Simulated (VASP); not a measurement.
Set up this calculation in VASP 6.6.1, as the native input.

```
Task                   : single point
Functional             : PBE
Potentials or basis    : VASP PAW PBE potentials, release 64 (Na_pv, Ti_sv)
Cutoff                 : 500 eV
k mesh                 : 8 × 8 × 8
Occupations            : gaussian, width 0.1 eV
Spin                   : collinear spin
Starting moments       : [0.0, 0.0, 0.69, 0.69, 0.69, 0.69] μB
Dipole correction      : no
Further INCAR settings : ALGO = Normal; EDIFF = 1e-06; NBANDS = 44
```

The structure of NaTi2 lies in POSCAR:

```
NaTi2
1.0
    0.0000000000      4.0401666577      4.0401666577
    4.0401666577      0.0000000000      4.0401666577
    4.0401666577      4.0401666577      0.0000000000
Na Ti
2 4
Direct
    0.0000000000      0.0000000000      0.0000000000
    0.2500000000      0.2500000000      0.2500000000
    0.6250000000      0.6250000000      0.6250000000
    0.1250000000      0.6250000000      0.6250000000
    0.6250000000      0.6250000000      0.1250000000
    0.6250000000      0.1250000000      0.6250000000
```

The cell was generated, and may not be a known phase.

These files were run (other wordings do the same):

INCAR

```
PREC = Accurate
ENCUT = 500
EDIFF = 1E-6
ISMEAR = 0
SIGMA = 0.1
LREAL = False
LASPH = True
NELM = 200
ALGO = Normal
ISIF = 2
LWAVE = False
LCHARG = True
ISPIN = 2
MAGMOM = 0 0 0.69 0.69 0.69 0.69
LORBIT = 11
LMAXMIX = 4
GGA = PE
LELF = True
LVHAR = True
NBANDS = 44
GGA_COMPAT = False
```

KPOINTS

```
regular mesh
0
Gamma
  8 8 8
```

Potentials or basis: VASP PAW PBE potentials, release 64 (Na_pv, Ti_sv).

Command:

```bash
$ cat potpaw_PBE.64/Na_pv/POTCAR potpaw_PBE.64/Ti_sv/POTCAR > POTCAR
$ mpirun -np 1 vasp_std > vasp.out
```

Results of the run:

```
Pressure                                              : -0.2 GPa
Net moment                                            : 3.73 μB per cell
Site moments                                          : Na +0.00; Ti +0.69 μB
Valence electrons inside the program's atomic spheres : Na 6.11; Ti 10.21
```

Wall time 11 min on 1 thread of Intel Xeon 8259CL, with other jobs on the host, peak memory 0.41 GiB.
